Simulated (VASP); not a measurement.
Write the native input for VASP 6.6.1 that does the following.

```yaml
Task: single point
Functional: LDA
Potentials_or_basis: VASP PAW LDA potentials, release 64 (Se, W_sv)
Cutoff: 400 eV
k_mesh: 12 × 12 × 1
Occupations: gaussian, width 0.04 eV
Spin: no spin polarisation
Dipole_correction: yes
Further_INCAR_settings: ALGO = Normal; EDIFF = 1e-06; NBANDS = 20; NELMDL = -8
```

The structure of WSe2 lies in POSCAR:

```
WSe2
1.0
    3.2537080388      0.0000000000      0.0000000000
   -1.6268540194      2.8177938181      0.0000000000
    0.0000000000      0.0000000000     25.9600000000
Se W
2 1
Direct
    0.6666666667      0.3333333333      0.2970965487
    0.6666666667      0.3333333333      0.4251247670
    0.3333333333      0.6666666667      0.3611402153
```

One way to write it, as run:

INCAR

```
SYSTEM = WSe2
PREC = Accurate ; ENCUT = 400
EDIFF = 1E-6 ; ISMEAR = 0
SIGMA = 0.04 ; LREAL = .False.
LASPH = .True. ; NELM = 120
ALGO = Normal ; ISIF = 2
LWAVE = .False. ; LCHARG = .False.
LDIPOL = .True. ; IDIPOL = 3
DIPOL = 0.5 0.5 0.361 ; GGA = CA
NBANDS = 20 ; GGA_COMPAT = .False.
NELMDL = -8
```

KPOINTS

```
Automatic mesh
0
Gamma
  12 12 1
  0 0 0
```

Potentials or basis: VASP PAW LDA potentials, release 64 (Se, W_sv).

Command:

```console
$ cat potpaw_LDA.64/Se/POTCAR potpaw_LDA.64/W_sv/POTCAR > POTCAR
$ mpirun -np 1 vasp_std > vasp.out
```

Results of the run:

| Property | Result |
| --- | --- |
| Largest force | 0.127 eV/Å |
| Band gap on the k mesh | 1.71 eV (least direct gap 1.72 eV) |

Caveat: spin-orbit coupling is left out, which moves the levels of the heavy elements.

Run time: 96 s on 1 thread of Intel Xeon 8481C (shared host), peak memory 0.27 GiB.
